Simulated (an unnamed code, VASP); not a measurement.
**Two plane-wave programs on B2Ru**

The input INCAR:

```
SYSTEM = B2Ru
PREC     = Accurate       ! precision mode
ENCUT    = 600            ! plane-wave cutoff, eV
EDIFF    = 1E-6           ! SCF threshold, eV
ISMEAR   = -1             ! smearing method
SIGMA    = 0.15           ! smearing width, eV
LREAL    = .FALSE.        ! projectors in reciprocal space
LASPH    = .TRUE.         ! aspherical terms in the spheres
NELM     = 100            ! most SCF steps
ALGO     = Normal         ! electronic algorithm
ISIF     = 3              ! what is computed and relaxed
LWAVE    = .FALSE.        ! write WAVECAR
LCHARG   = .FALSE.        ! write CHGCAR
GGA      = PS             ! functional
IBRION   = 2              ! ionic algorithm
NSW      = 80             ! ionic steps
EDIFFG   = -0.001         ! ionic threshold
```

The input KPOINTS:

```
regular mesh
0
G
  12 8 10
  0 0 0
```

Contents of POSCAR:

```
B2Ru
1.0
    2.8522702269      0.0000000000      0.0000000000
    0.0000000000      4.6230304472      0.0000000000
    0.0000000000      0.0000000000      4.0230439193
B Ru
4 2
Direct
    0.0000000000      0.8036908080      0.3625996667
    0.0000000000      0.1963091920      0.3625996667
    0.5000000000      0.3036908080      0.6374003333
    0.5000000000      0.6963091920      0.6374003333
    0.0000000000      0.0000000000      0.8487537103
    0.5000000000      0.5000000000      0.1512462897
```

Input for the unnamed code:

```yaml
crystal:
  lattice:
    - [2.8522702269, 0.0, 0.0]
    - [0.0, 4.6230304472, 0.0]
    - [0.0, 0.0, 4.0230439193]
  atoms:
    - { symbol: B, position: [0.0, 0.803690808, 0.3625996667] }
    - { symbol: B, position: [0.0, 0.196309192, 0.3625996667] }
    - { symbol: B, position: [0.5, 0.303690808, 0.6374003333] }
    - { symbol: B, position: [0.5, 0.696309192, 0.6374003333] }
    - { symbol: Ru, position: [0.0, 0.0, 0.8487537103] }
    - { symbol: Ru, position: [0.5, 0.5, 0.1512462897] }
basis:
  ecutwfc: 420
kpoints:
  mp_grid: { grid: [12, 8, 10] }
hamiltonian:
  xc: pbesol
  pseudopotentials: { kind: paw }
scf:
  occupations: { method: fermi_dirac, width: 0.15 }
output:
  forces: true
  stress: true
  eigenvalues: true
  write_density: true
  write_potential: true
  elf: true
  volumetric_format: npy
relax:
  adjacent_minimum: "off"
  f_tol: 0.001
  max_steps: 60
  cell: { stress_tol: 0.01 }
```

Alike in both runs: task relaxation of cell and atoms; functional PBEsol; k mesh 12 × 8 × 10; occupations fermi-dirac, width 0.15 eV; no spin polarisation.

```csv
,VASP,unnamed code
version,VASP 6.6.1,unnamed code
potentials or method,"VASP PAW PBE potentials, release 64 (B, Ru_pv)","scalar-relativistic, plane waves, PAW"
plane-wave cutoff (eV),600,420
valence electrons in the cell,40,44
```

VASP gave:

- gap on the k mesh at the Fermi level, each at its own relaxed structure (eV): none
- relaxed volume (Å³/atom): 8.85
- relaxed length of the cell vector where the two differ most in proportion (Å): 4.621

Q: Which values does the unnamed code return?

A: gap on the k mesh at the Fermi level, each at its own relaxed structure (eV): none; relaxed volume (Å³/atom): 8.84; relaxed length of the cell vector where the two differ most in proportion (Å): 4.620.

VASP's potentials were made for PBE, not for PBEsol. A gap of «none» marks a metal or a gap that the smearing closes. VASP's potentials hold 40 valence electrons a cell and the unnamed code's 44, so a difference there can come from the potentials and not from the codes.

Cost of the runs:

|  | unnamed code | VASP |
| --- | --- | --- |
| wall time | 34 s | not given |
| run on | 8 threads | 1 core |
| processor | Intel Xeon at 2.7 GHz | Intel Xeon Platinum 8259CL (Skylake/Cascade Lake) |
| launch command | `dft run input.yaml --threads 8 --pin off --max-ram 20480MiB --backend cpu --events-out ev --progress --plain --runs-dir out` | `mpirun -np 1 vasp_std > vasp.out` |

Each time is that of a single run on a host shared with other jobs, which can slow it. The unnamed code's time covers its whole relaxation, of 7 steps. The unnamed code was a development build.
